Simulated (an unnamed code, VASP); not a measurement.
One calculation of ZrS2, two programs

File INCAR:

```
PREC     = Accurate       # precision mode
ENCUT    = 500            # plane-wave cutoff, eV
EDIFF    = 1E-7           # SCF threshold, eV
ISMEAR   = -1             # smearing method
SIGMA    = 0.01           # smearing width, eV
LREAL    = F              # projectors in reciprocal space
LASPH    = T              # aspherical terms in the spheres
NELM     = 120            # most SCF steps
ALGO     = Normal         # electronic algorithm
ISIF     = 3              # what is computed and relaxed
LWAVE    = F              # write WAVECAR
LCHARG   = F              # write CHGCAR
GGA      = RP             # functional
IBRION   = 2              # ionic algorithm
NSW      = 80             # ionic steps
EDIFFG   = -0.005         # ionic threshold
GGA_COMPAT= F            
NELMIN   = 4
```

The input KPOINTS:

```
Automatic mesh
0
Gamma
  12 12 4
```

The input POSCAR:

```
ZrS2
1.0
    3.6913830000      0.0000000000      0.0000000000
   -1.8456910000      3.1968310000      0.0000000000
    0.0000000000      0.0000000000      6.0410770000
Zr S
1 2
Direct
    0.0000000000      0.0000000000      0.0000000000
    0.6666666667      0.3333333333      0.7620900000
    0.3333333333      0.6666666667      0.2379100000
```

Input for the unnamed code:

```yaml
crystal:
  lattice:
    - [3.691383, 0.0, 0.0]
    - [-1.845691, 3.196831, 0.0]
    - [0.0, 0.0, 6.041077]
  atoms:
    - { symbol: Zr, position: [0.0, 0.0, 0.0] }
    - { symbol: S, position: [0.6666666666666666, 0.3333333333333333, 0.76209] }
    - { symbol: S, position: [0.3333333333333333, 0.6666666666666666, 0.23791] }
kpoints:
  mp_grid:
    grid: [12, 12, 4]
hamiltonian:
  xc: rpbe
  dispersion: none
scf:
  occupations:
    method: fermi_dirac
    width: 0.01
relax:
  f_tol: 0.005
  max_steps: 60
  cell: {}
```

Alike in both runs: task relaxation of cell and atoms; functional RPBE; k mesh 12 × 12 × 4; occupations fermi-dirac, width 0.01 eV; no spin polarisation.

```csv
,VASP,unnamed code
version,VASP 6.6.1,unnamed code
potentials or method,"VASP PAW PBE potentials, release 64 (Zr_sv, S), cutoff 500 eV","plane waves, PAW"
valence electrons in the cell,24,24
```

The unnamed code gave:

- relaxed volume (Å³/atom): 30.56
- relaxed length of the cell vector where the two differ most in proportion (Å): 7.650

Q: Which values does VASP return?

A: Relaxed volume (Å³/atom): 29.17; relaxed length of the cell vector where the two differ most in proportion (Å): 7.309.

VASP's potentials were made for PBE, not for RPBE.

Noted on VASP's run: the volume moved by over 15 %.
